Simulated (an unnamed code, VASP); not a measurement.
**CO2 in VASP and in the unnamed code**

```
C O
1.0
    -2.28932    2.28932    3.35759
     2.28932   -2.28932    3.35759
     2.28932    2.28932   -3.35759
C O
2 4
Direct
  0.00000 0.00000 0.00000
  0.75000 0.25000 0.50000
  0.37500 0.21748 0.34248
  0.96748 0.62500 0.84248
  0.78252 0.12500 0.15752
  0.87500 0.03252 0.65752
```

Alike in both runs: task relaxation of cell and atoms; functional PBE; k mesh 6 × 6 × 6; occupations gaussian, width 0.1 eV; no spin polarisation.

|  | VASP | unnamed code |
| --- | --- | --- |
| version | VASP 6.6.1 | unnamed code |
| potentials or method | VASP PAW PBE potentials, release 64 (C, O), cutoff 600 eV | scalar-relativistic, plane waves, PAW |
| valence electrons in the cell | 32 | 32 |

|  | VASP | unnamed code | unnamed code less VASP |
| --- | --- | --- | --- |
| gap on the k mesh at the Fermi level, each at its own relaxed structure (eV) | 7.64 | 7.71 | +0.067 |
| relaxed volume (Å³/atom) | 7.85 | 7.83 | -0.016 |
| relaxed cell length with the largest relative difference (Å) | 4.105 | 4.099 | -0.0062 |

Noted on VASP's run: the volume moved by over 15 %.

Time and hardware:

|  | VASP | unnamed code |
| --- | --- | --- |
| wall time | not given | 41 s |
| run on | 1 core | 1 thread |
| processor | AMD EPYC 7R43 (Zen 3) | Arm Neoverse V1 |
| launch command | `mpirun -np 1 vasp_std > vasp.out` | `dft run input.yaml --threads 1 --pin off --max-ram 2560MiB --backend cpu --events-out ev --progress --plain --runs-dir out` |

Each run was timed once on a shared host, so it is rough. The unnamed code's time covers its whole relaxation, of 8 steps. The unnamed code was a development build.
